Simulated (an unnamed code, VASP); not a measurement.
# One calculation of SrMg2O3, two programs

The input INCAR:

```
SYSTEM = SrMg2O3
PREC = Accurate
ENCUT = 520
EDIFF = 1E-7
ISMEAR = 0
SIGMA = 0.01
LREAL = .FALSE.
LASPH = .TRUE.
NELM = 60
ALGO = Normal
ISIF = 2
LWAVE = .FALSE.
LCHARG = .TRUE.
GGA = PE
LELF = .TRUE.
LVHAR = .TRUE.
NBANDS = 25
```

File KPOINTS:

```
Automatic mesh
0
G
  8 8 8
  0 0 0
```

POSCAR

```
SrMg2O3
1.0
   -1.7140166484      1.7140166484      6.9680995409
    1.7140166484     -1.7140166484      6.9680995409
    1.7140166484      1.7140166484     -6.9680995409
Mg O Sr
2 3 1
Direct
    0.8250995662      0.8250995662      0.0000000000
    0.1749004338      0.1749004338      0.0000000000
    0.6785132757      0.6785132757      0.0000000000
    0.0000000000      0.0000000000      0.0000000000
    0.3214867243      0.3214867243      0.0000000000
    0.5000000000      0.5000000000      0.0000000000
```

Input for the unnamed code:

```yaml
crystal:
  lattice:
    - [-1.7140166484, 1.7140166484, 6.9680995409]
    - [1.7140166484, -1.7140166484, 6.9680995409]
    - [1.7140166484, 1.7140166484, -6.9680995409]
  atoms:
    - { symbol: Mg, position: [0.8250995662, 0.8250995662, 0.0] }
    - { symbol: O, position: [0.6785132757, 0.6785132757, 0.0] }
    - { symbol: Mg, position: [0.1749004338, 0.1749004338, 0.0] }
    - { symbol: O, position: [0.0, 0.0, 0.0] }
    - { symbol: Sr, position: [0.5, 0.5, 0.0] }
    - { symbol: O, position: [0.3214867243, 0.3214867243, 0.0] }
kpoints:
  mp_grid: { grid: [8, 8, 8] }
hamiltonian:
  xc: pbe
scf:
  occupations: { method: fixed }
  n_extra_bands: 5
output:
  forces: true
  stress: true
  eigenvalues: true
```

Alike in both runs: task single point; functional PBE; k mesh 8 × 8 × 8; no spin polarisation.

|  | VASP | unnamed code |
| --- | --- | --- |
| version | VASP 6.6.1 | unnamed code |
| potentials or method | VASP PAW PBE potentials, release 64 (Mg, O, Sr_sv) | plane waves, PAW |
| plane-wave cutoff (eV) | 520 | 420 |
| occupations | gaussian, width 0.01 eV | fixed |
| valence electrons in the cell | 32 | 48 |

|  | VASP | unnamed code | unnamed code less VASP |
| --- | --- | --- | --- |
| gap on the k mesh at the Fermi level (eV) | 2.13 | 2.15 | +0.021 |
| pressure (GPa) | -5.7 | -5.8 | -0.13 |
| rms of the force components (eV/Å) | 0.089 | 0.082 | -0.0066 |

VASP's potentials hold 32 valence electrons a cell and the unnamed code's 48, so a difference there can come from the potentials and not from the codes.

Cost of the runs:

|  | unnamed code | VASP |
| --- | --- | --- |
| wall time | 3.8 s | not given |
| run on | 2 threads | 1 core |
| processor | Arm Neoverse V1 | Intel Xeon Platinum 8488C (Sapphire Rapids) |
| launch command | `dft run input.yaml --threads 2 --pin off --max-ram 3686MiB --backend cpu --events-out ev --progress --plain --runs-dir out` | `mpirun -np 1 vasp_std > vasp.out` |

Each time is that of a single run on a shared host, so it is rough. A run may also have computed things that aren't shown. The unnamed code was a development build. These times show the scale of the cost.
